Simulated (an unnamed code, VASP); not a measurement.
Two plane-wave programs on WC

The input INCAR:

```
  PREC = Accurate
  ENCUT = 1300
  EDIFF = 1E-6
  ISMEAR = -1
  SIGMA = 0.1
  LREAL = False
  LASPH = True
  NELM = 120
  ALGO = Normal
  ISIF = 2
  LWAVE = False
  LCHARG = True
  GGA = PE
  LELF = True
  LVHAR = True
  NBANDS = 16
  GGA_COMPAT = False
```

KPOINTS

```
Automatic mesh
0
Gamma
  8 8 7
```

The input POSCAR:

```
WC
1.0
    2.8177400000      0.0002800000      0.0398600000
   -1.4086300000      2.5900600000     -0.0575100000
    0.0389000000     -0.0423500000      2.9543600000
W C
1 1
Direct
    0.0075700000      0.0135300000      0.0003800000
    0.6785300000      0.3358700000      0.4501900000
```

Input for the unnamed code:

```yaml
crystal:
  lattice:
    - [2.81774, 0.00028, 0.03986]
    - [-1.40863, 2.59006, -0.05751]
    - [0.0389, -0.04235, 2.95436]
  atoms:
    - { symbol: W, position: [0.00757, 0.01353, 0.00038] }
    - { symbol: C, position: [0.67853, 0.33587, 0.45019] }
basis:
  ecutwfc: 540.0
  xc_grid: 2
kpoints:
  mp_grid:
    grid: [8, 8, 7]
hamiltonian:
  xc: pbe
scf:
  convergence:
    dr2_threshold: 1.0e-09
  occupations:
    method: fermi_dirac
    width: 0.1
output:
  forces: true
  stress: true
```

Alike in both runs: task single point; functional PBE; k mesh 8 × 8 × 7; occupations fermi-dirac, width 0.1 eV; no spin polarisation.

|  | VASP | unnamed code |
| --- | --- | --- |
| version | VASP 6.6.1 | unnamed code |
| potentials or method | VASP PAW PBE potentials, release 64 (W_sv, C_h), cutoff 1300 eV | plane waves, PAW |
| valence electrons in the cell | 18 | 18 |

The unnamed code gave:

| Item | Value |
| --- | --- |
| pressure (GPa) | -3.2 |
| traceless stress, the component that is largest in VASP (GPa) | 26.48 |
| rms of the force components (eV/Å) | 1.198 |

Problem. What did VASP give for the same quantities?

Solution. Pressure (GPa): -2.3; traceless stress, the component that is largest in VASP (GPa): 26.50; rms of the force components (eV/Å): 1.206.

Atom by atom the forces differ by 0.009 eV/Å (rms over components). With one functional, cell and mesh, what is left measures potentials, basis and numerics. The unnamed code's warnings: stress scf threshold loose.

Neither program's run includes spin-orbit coupling.
